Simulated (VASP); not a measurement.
A run of VASP 6.6.1 is set up as follows.

The input POSCAR:

```
MgO
1.0
    2.9230552963      0.0000000000      0.0000000000
   -1.4615276482      2.5314401432      0.0000000000
    0.0000000000      0.0000000000      5.0921016484
Mg O
2 2
Direct
    0.0000000000      0.0000000000      0.0000000000
    0.0000000000      0.0000000000      0.5000000000
    0.3333333333      0.6666666667      0.2500000000
    0.6666666667      0.3333333333      0.7500000000
```

File INCAR.step1:

```
SYSTEM = MgO
PREC     = Accurate       ! precision mode
ENCUT    = 520            ! plane-wave cutoff, eV
EDIFF    = 1E-5           ! SCF threshold, eV
ISMEAR   = 0              ! smearing method
SIGMA    = 0.01           ! smearing width, eV
LREAL    = .FALSE.        ! projectors in reciprocal space
LASPH    = .TRUE.         ! aspherical terms in the spheres
NELM     = 60             ! most SCF steps
ALGO     = Normal         ! electronic algorithm
ISIF     = 2              ! what is computed and relaxed
LWAVE    = .TRUE.         ! write WAVECAR
NBANDS   = 16             ! bands
GGA      = PE             ! functional
```

The input INCAR.step2:

```
SYSTEM = MgO
PREC     = Accurate       ! precision mode
ENCUT    = 520            ! plane-wave cutoff, eV
EDIFF    = 1E-6           ! SCF threshold, eV
ISMEAR   = 0              ! smearing method
SIGMA    = 0.01           ! smearing width, eV
LREAL    = .FALSE.        ! projectors in reciprocal space
LASPH    = .TRUE.         ! aspherical terms in the spheres
NELM     = 60             ! most SCF steps
ALGO     = Normal         ! electronic algorithm
ISIF     = 2              ! what is computed and relaxed
LWAVE    = .FALSE.        ! write WAVECAR
LCHARG   = .TRUE.         ! write CHGCAR
GGA      = PE             ! functional
LHFCALC  = .TRUE.         ! exact exchange
HFSCREEN = 0.2079         ! screening, 1/A
PRECFOCK = Normal       
LELF     = .TRUE.         ! ELF
LVHAR    = .TRUE.       
NBANDS   = 16             ! bands
ISTART   = 1
```

KPOINTS

```
regular mesh
0
G
  6 6 4
  0 0 0
```

Potentials or basis: VASP PAW PBE potentials, release 64 (Mg, O).

Command:

```console
$ cat potpaw_PBE.64/Mg/POTCAR potpaw_PBE.64/O/POTCAR > POTCAR
$ cp INCAR.step1 INCAR
$ mpirun -np 1 vasp_std > vasp.out
$ cp INCAR.step2 INCAR
$ mpirun -np 1 vasp_std > vasp.out
```

(1) Estimate the pressure.

(2) Estimate the band gap on the k mesh.

Results:

(1) -0.6 GPa.

(2) 6.16 eV.

Caveat: the PAW data sets were made with another functional, which shifts forces and pressure a little.

Cost: the HSE06 single point behind this (4 atoms in its input) took 29 min on one MPI rank of Intel Xeon 6975P-C (Granite Rapids). The host was shared, so the time is rough.
